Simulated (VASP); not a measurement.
A run of VASP 6.6.1 is set up as follows.

POSCAR

```
BaTiO3
1.0
    2.8273670000      1.6323810000      2.3183930000
   -2.8273670000      1.6323810000      2.3183930000
    0.0000000000     -3.2647620000      2.3183930000
Ba Ti O
1 1 3
Direct
    0.0000000000      0.0000000000      0.0000000000
    0.4845000000      0.4845000000      0.4845000000
    0.5086000000      0.5086000000      0.0175000000
    0.0175000000      0.5086000000      0.5086000000
    0.5086000000      0.0175000000      0.5086000000
```

The input INCAR.step1:

```
SYSTEM = BaTiO3
PREC = Accurate ; ENCUT = 660
ISMEAR = 0 ; SIGMA = 0.01
LREAL = .FALSE. ; LASPH = .TRUE.
NELM = 120 ; NBANDS = 28
GGA = PE ; ALGO = Normal
EDIFF = 1E-5 ; LWAVE = .TRUE.
LCHARG = .FALSE. ; GGA_COMPAT = .FALSE.
```

Contents of INCAR.step2:

```
SYSTEM = BaTiO3
PREC = Accurate ; ENCUT = 660
EDIFF = 1E-6 ; ISMEAR = 0
SIGMA = 0.01 ; LREAL = .FALSE.
LASPH = .TRUE. ; NELM = 120
ALGO = Normal ; ISIF = 2
LWAVE = .FALSE. ; LCHARG = .FALSE.
METAGGA = R2SCAN ; LMIXTAU = .TRUE.
NBANDS = 28 ; ISTART = 1
GGA_COMPAT = .FALSE.
```

KPOINTS

```
regular mesh
0
G
  4 4 4
  0 0 0
```

Potentials or basis: VASP PAW PBE potentials, release 64 (Ba_sv, Ti_sv, O).

Command:

```bash
$ cat potpaw_PBE.64/Ba_sv/POTCAR potpaw_PBE.64/Ti_sv/POTCAR potpaw_PBE.64/O/POTCAR > POTCAR
$ cp INCAR.step1 INCAR
$ mpirun -np 1 vasp_std > vasp.out
$ cp INCAR.step2 INCAR
$ mpirun -np 1 vasp_std > vasp.out
```

**Question.** Predict the largest force.

**Answer.** 0.193 eV/Å.

**Question.** Predict the pressure.

**Answer.** 3.7 GPa.

Stress tensor (GPa, compression positive):
```
3.77 0.00 0.00
0.00 3.77 0.00
0.00 0.00 3.56
```

Caveat: the cell stands under pressure; the PAW data sets were made with another functional, which shifts forces and pressure a little.

The r2SCAN single point behind this (5 atoms in its input) took 97 s (wall time) on one MPI rank of Intel Xeon 8481C. The host was shared with other jobs, which can slow a run.
